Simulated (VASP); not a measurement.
# Ba (P6_3/mmc) in VASP: further runs

The runs below take Ba through single point, with LDA.

All numbers are computed with VASP 6.6.1; they aren't measurements. Logs are shortened: lines on timing, memory, paths and dates and some standing lists are left out, and cuts for length are marked.

## 1. The cell of the first run

The structure is hexagonal, space group P6_3/mmc (No. 194). Conventional cell: a = 3.488 Å, b = 3.488 Å, c = 5.157 Å, α = 90.00°, β = 90.00°, γ = 120.00°. Ba (site symmetry -6m2) has 12 Ba at 3.27 to 3.49 Å within 4.3 Å.

This isn't the form of Ba at room conditions, which is bcc.

## 2. Single point, LDA

File INCAR:

```
PREC = Accurate
ENCUT = 520
EDIFF = 1E-6
ISMEAR = -1
SIGMA = 0.05
LREAL = F
LASPH = T
NELM = 100
ALGO = Normal
ISIF = 2
LWAVE = F
LCHARG = F
GGA = CA
NBANDS = 17
```

File KPOINTS:

```
Automatic mesh
0
Gamma
  13 13 7
```

File POSCAR:

```
Ba
1.0
    3.4880715427      0.0000000000      0.0000000000
   -1.7440357714      3.0207585662      0.0000000000
    0.0000000000      0.0000000000      5.1565535111
Ba
2
Direct
    0.3333333333      0.6666666667      0.2500000000
    0.6666666667      0.3333333333      0.7500000000
```

Potentials or basis: VASP PAW LDA potentials, release 64 (Ba_sv).

Launch:

```
> cat potpaw_LDA.64/Ba_sv/POTCAR > POTCAR
> mpirun -np 1 vasp_std > vasp.out
```

OUTCAR:

```text
PREC = Accurate
   ENCUT = 520
   EDIFF = 1E-6
   ISMEAR = -1
   LREAL = F
   LASPH = T
   NELM = 100
   ISIF = 2
   GGA = CA

 ion  position               nearest neighbor table
   1  0.333  0.667  0.250-   2 3.27   2 3.27   2 3.27   2 3.27   2 3.27   2 3.27
   2  0.667  0.333  0.750-   1 3.27   1 3.27   1 3.27   1 3.27   1 3.27   1 3.27

  LATTYP: Found a hexagonal cell.
 ALAT       =     3.4880715427
 C/A-ratio  =     1.4783393769

  Lattice vectors:

 A1 = (   3.4880715427,   0.0000000000,   0.0000000000)
 A2 = (  -1.7440357714,   3.0207585662,   0.0000000000)
 A3 = (   0.0000000000,   0.0000000000,   5.1565535111)

Analysis of symmetry for initial positions (statically):
=====================================================================
 Subroutine PRICEL returns:
 Original cell was already a primitive cell.

 Routine SETGRP: Setting up the symmetry group for a
 hexagonal supercell.

 Subroutine GETGRP returns: Found 24 space group operations
 (whereof 12 operations were pure point group operations)
 out of a pool of 24 trial point group operations.

The static configuration has the point symmetry D_3d.
 The point group associated with its full space group is D_6h.

Analysis of symmetry for dynamics (positions and initial velocities):
=====================================================================
 Subroutine PRICEL returns:
 Original cell was already a primitive cell.

 Routine SETGRP: Setting up the symmetry group for a
 hexagonal supercell.

 Subroutine GETGRP returns: Found 24 space group operations
 (whereof 12 operations were pure point group operations)
 out of a pool of 24 trial point group operations.

The dynamic configuration has the point symmetry D_3d.
 The point group associated with its full space group is D_6h.

 Subroutine INISYM returns: Found 24 space group operations
 (whereof 12 operations are pure point group operations),
 and found     1 'primitive' translations

----------------------------------------------------------------------------------------

                                     Primitive cell

  volume of cell :      54.3327

  direct lattice vectors                    reciprocal lattice vectors
     3.488071543  0.000000000  0.000000000     0.286691367  0.165521338  0.000000000
    -1.744035771  3.020758566  0.000000000     0.000000000  0.331042676  0.000000000
     0.000000000  0.000000000  5.156553511     0.000000000  0.000000000  0.193927979

  length of vectors
     3.488071543  3.488071543  5.156553511     0.331042676  0.331042676  0.193927979

  position of ions in fractional coordinates (direct lattice)
     0.333333333  0.666666667  0.250000000
     0.666666667  0.333333333  0.750000000

  ion indices of the primitive-cell ions
   primitive index   ion index
                 1           1
                 2           2

----------------------------------------------------------------------------------------

 KPOINTS: Automatic mesh

Automatic generation of k-mesh.
 Grid dimensions read from file:
 generate k-points for:   13   13    7

 Generating k-lattice:

  Cartesian coordinates                     Fractional coordinates (reciprocal lattice)
     0.022053182  0.012732411  0.000000000     0.076923077 -0.000000000  0.000000000
     0.000000000  0.025464821  0.000000000     0.000000000  0.076923077  0.000000000
     0.000000000  0.000000000  0.027703997     0.000000000  0.000000000  0.142857143

  Length of vectors
     0.025464821  0.025464821  0.027703997

  Shift w.r.t. Gamma in fractional coordinates (k-lattice)
     0.000000000  0.000000000  0.000000000

 Subroutine IBZKPT returns following result:
 ===========================================

 Found     84 irreducible k-points:

 Following reciprocal coordinates:
            Coordinates               Weight
  0.000000  0.000000  0.000000      1.000000
  0.076923  0.000000  0.000000      6.000000
  0.153846 -0.000000  0.000000      6.000000
  0.230769  0.000000  0.000000      6.000000
  0.307692 -0.000000  0.000000      6.000000
  0.384615  0.000000  0.000000      6.000000
[... 16 lines left out ...]
  0.076923  0.000000  0.142857     12.000000
  0.153846 -0.000000  0.142857     12.000000
 [... further k-points ...]
   k-points           NKPTS =     84   k-points in BZ     NKDIM =     84   number of bands    NBANDS=     17
   number of dos      NEDOS =    301   number of ions     NIONS =      2
   total plane-waves  NPLWV =  31360
   dimension x,y,z NGX =    28 NGY =   28 NGZ =   40
   dimension x,y,z NGXF=    56 NGYF=   56 NGZF=   80
   ions per type =               2
   NGX,Y,Z   is equivalent  to a cutoff of  13.35, 13.35, 12.90 a.u.
   NGXF,Y,Z  is equivalent  to a cutoff of  26.69, 26.69, 25.79 a.u.
 SYSTEM =  unknown system
   PREC   = accura    normal or accurate (medium, high low for compatibility)
   ISTART =      0    job   : 0-new  1-cont  2-samecut
   ICHARG =      2    charge: 1-file 2-atom 10-const
   ISPIN  =      1    spin polarized calculation?
   LNONCOLLINEAR =      F non collinear calculations
   LSORBIT =      F    spin-orbit coupling
   LASPH  =      T    aspherical Exc in radial PAW
   ENCUT  =  520.0 eV  38.22 Ry    6.18 a.u.   6.49  6.49  9.59*2*pi/ulx,y,z
   NELM   =    100;   NELMIN=  2; NELMDL= -5     # of ELM steps
   EDIFF  = 0.1E-05   stopping-criterion for ELM
   LREAL  =      F    real-space projection
   EDIFFG = 0.1E-04   stopping-criterion for IOM
   NSW    =      0    number of steps for IOM
   IBRION =     -1    ionic relax: 0-MD 1-quasi-New 2-CG
   NFREE  =      0    steps in history (QN), initial steepest desc. (CG)
   ISIF   =      2    stress and relaxation
   ISYM   =      2    0-nonsym 1-usesym 2-fastsym
   POTIM  = 0.5000    time-step for ionic-motion
   TEBEG  =    0.0;   TEEND  =   0.0 temperature during run
   PSTRESS=    0.0 pullay stress
   NELECT =      20.0000    total number of electrons
   NUPDOWN=      -1.0000    fix difference up-down
   EMIN   =  10.00;   EMAX   =-10.00  energy-range for DOS
   EFERMI =   0.00;   METHOD = LEGACY
   ISMEAR =    -1;   SIGMA  =   0.05  broadening in eV -4-tet -1-fermi 0-gaus
   EFERMI_NEDOS =   21; number of points for ismear=-14 and -15
   IALGO  =     38    algorithm
   IMIX   =      4    mixing-type and parameters
     AMIX     =   0.40;   BMIX     =  1.00
     AMIX_MAG =   1.60;   BMIX_MAG =  1.00
  volume/ion in A,a.u.               =      27.17       183.33
  Fermi-wavevector in a.u.,A,eV,Ry     =   1.173270  2.217158 18.729260  1.376562
  Thomas-Fermi vector in A             =   2.309685
   LORBIT       =      0    0 simple, 1 ext, 2 COOP (PROOUT), +10 PAW based schemes
   GGA     = CA    functional components
   LHFCALC =     F    Hartree Fock is set to
   AEXX    =    0.0000 exact exchange contribution
   IVDW    =     0    specifies the selected vdW correction
   LEPSILON=     F    determine dielectric tensor
   LRPA    =     F    only Hartree local field effects (RPA)
 non-spin polarized calculation
  energy-cutoff  :      520.00
  volume of cell :       54.33
 maximum number of plane-waves:      1507
 NGX is ok and might be reduce to    28

 number of electron      20.0000000 magnetization

 Free energy of the ion-electron system (eV)
  ---------------------------------------------------
  ext. energy  EPLUGINS =         0.00000000
  ---------------------------------------------------
  free energy    TOTEN  =        -2.72426876 eV

  energy without entropy =       -2.71148080  energy(sigma->0) =       -2.71787478

 E-fermi :   5.8037     XC(G=0): -10.8742

 val. band max:        5.8025959703   @ k =   0.2308   0.0000   0.0000
 cond. band min:       5.8055724352   @ k =   0.3846   0.0000   0.4286
 fundamental gap:      0.0029764649
 Fermi energy:         5.8036811358

 k-point     1 :       0.0000    0.0000    0.0000
  band No.  band energies     occupation
      1     -23.3983      2.00000
      2     -22.1184      2.00000
      3     -10.4676      2.00000
      4      -7.0060      2.00000
      5      -7.0060      2.00000
      6      -6.1806      2.00000
[... 9 lines left out ...]
     16       9.1635      0.00000
     17       9.1635      0.00000

 k-point     2 :       0.0769    0.0000    0.0000
  band No.  band energies     occupation
      1     -23.3607      2.00000
      2     -22.1077      2.00000
      3     -10.4070      2.00000
      4      -7.2079      2.00000
      5      -7.0770      2.00000
      6      -6.3711      2.00000
[... 9 lines left out ...]
     16       9.2615      0.00000
     17       9.4109      0.00000

 k-point     3 :       0.1538   -0.0000    0.0000
  band No.  band energies     occupation
      1     -23.2523      2.00000
      2     -22.0805      2.00000
      3     -10.2284      2.00000
      4      -7.7279      2.00000
      5      -7.2558      2.00000
      6      -6.8584      2.00000
[... 9 lines left out ...]
     16       9.9266      0.00000
     17      10.1125      0.00000

 k-point     4 :       0.2308    0.0000    0.0000
  band No.  band energies     occupation
      1     -23.0865      2.00000
      2     -22.0504      2.00000
      3      -9.9431      2.00000
      4      -8.3839      2.00000
      5      -7.4775      2.00000
      6      -7.4721      2.00000
[... 9 lines left out ...]
     16      10.2724      0.00000
     17      10.9691      0.00000
[... 343 lines left out ...]
      1     -23.3447      2.00000
      2     -22.1946      2.00000
      3     -10.2649      2.00000
      4      -6.9676      2.00000
      5      -6.9676      2.00000
      6      -6.2240      2.00000
[... 9 lines left out ...]
     16       9.7319      0.00000
     17       9.7319      0.00000

 k-point    23 :       0.0769    0.0000    0.1429
  band No.  band energies     occupation
      1     -23.3080      2.00000
      2     -22.1820      2.00000
      3     -10.2138      2.00000
      4      -7.1607      2.00000
      5      -7.0362      2.00000
      6      -6.5008      2.00000
[... 9 lines left out ...]
     16       9.5672      0.00000
     17       9.9048      0.00000

 k-point    24 :       0.1538   -0.0000    0.1429
  band No.  band energies     occupation
      1     -23.2023      2.00000
      2     -22.1488      2.00000
      3     -10.0684      2.00000
      4      -7.6559      2.00000
      5      -7.2095      2.00000
      6      -7.0438      2.00000
[... 9 lines left out ...]
     16       9.6814      0.00000
     17      10.0004      0.00000

 [... further k-points ...]
[... 5 lines left out ...]
  --------------------------------------------------------------------------------------
  -------------------------------------------------------------------------------------
  Total        6.4638928      6.4638928      6.8448485     -0.0000000     -0.0000000      0.0000000
  in kB      190.6091738    190.6091738    201.8429091     -0.0000000     -0.0000000      0.0000000
  external PRESSURE =     194.3537522 kB  Pullay stress =       0.0000000 kB

 VOLUME and BASIS-vectors are now :
 -----------------------------------------------------------------------------
  energy-cutoff  :      520.00
  volume of cell :       54.33
      direct lattice vectors                 reciprocal lattice vectors
     3.488071543  0.000000000  0.000000000     0.286691367  0.165521338  0.000000000
    -1.744035771  3.020758566  0.000000000     0.000000000  0.331042676  0.000000000
     0.000000000  0.000000000  5.156553511     0.000000000  0.000000000  0.193927979

 POSITION                                       TOTAL-FORCE (eV/Angst)
 -----------------------------------------------------------------------------------
     -0.00000      2.01384      1.28914        -0.000000      0.000000      0.000000
      1.74404      1.00692      3.86742         0.000000     -0.000000      0.000000
 -----------------------------------------------------------------------------------
    total drift:                               -0.000000      0.000000     -0.000000

  FREE ENERGIE OF THE ION-ELECTRON SYSTEM (eV)
  ---------------------------------------------------
  free  energy   TOTEN  =        -2.7242687569 eV

  energy  without entropy=       -2.7114808041  energy(sigma->0) =       -2.71787478
```

It took 53 s on 1 thread of Intel Xeon 8481C, shared host; peak memory 0.2 GiB.

Results:

```
Free energy            : -2.7243 eV
Pressure               : 19.4 GPa
Band gap on the k mesh : zero (bands 10 and 11 overlap by 1.05 eV)
```

Levels at points of the mesh, in eV from the Fermi level:
| k point | band 8 | band 9 | band 10 | band 11 | band 12 | band 13 |
| --- | --- | --- | --- | --- | --- | --- |
| (0.00, 0.00, 0.00) | -11.48 | -2.21 | -1.69 | 1.74 | 1.74 | 3.19 |

Caveat: the cell stands under pressure; spin-orbit coupling is left out, which moves the levels of the heavy elements.

(Continued in part 2 of 2.)
